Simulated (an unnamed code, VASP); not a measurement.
# ZrB2 in VASP and in the unnamed code

```xyz
3
Lattice="3.1708 0.0000 0.0000 -1.5854 2.7460 0.0000 0.0000 0.0000 3.5433" Properties=species:S:1:pos:R:3 pbc="T T T"
Zr    0.0000    0.0000    0.0000
B     0.0000    1.8307    1.7717
B     1.5854    0.9153    1.7717
```

Alike in both runs: functional PBE; k mesh 12 × 12 × 9; occupations fermi-dirac, width 0.05 eV; no spin polarisation.

The unnamed code relaxed the structure, and its values are those at the end. VASP's run is a single point on that final structure, the one shown.

|  | VASP | unnamed code |
| --- | --- | --- |
| version | VASP 6.6.1 | unnamed code |
| potentials or method | VASP PAW PBE potentials, release 64 (Zr_sv, B) | PAW with the unnamed code's default frozen-core files, scalar-relativistic |
| plane-wave cutoff (eV) | 520 | 420 |
| valence electrons in the cell | 18 | 18 |

|  | VASP | unnamed code | unnamed code less VASP |
| --- | --- | --- | --- |
| pressure (GPa) | 0.1 | 0.0 | -0.14 |

How long it took:

|  | VASP | unnamed code |
| --- | --- | --- |
| wall time | not given | 6 s |
| run on | 1 core | 1 thread |
| processor | Intel Xeon Platinum 8488C (Sapphire Rapids) | not recorded |
| launch command | `mpirun -np 1 vasp_std > vasp.out` | `dft run input.yaml --threads 1 --pin off --max-ram 3072MiB --backend cpu --events-out ev --progress --plain --runs-dir out` |

Each time is that of a single run on a shared host, so it is rough. The unnamed code's time covers its whole relaxation, of 6 steps. The unnamed code was a development build.
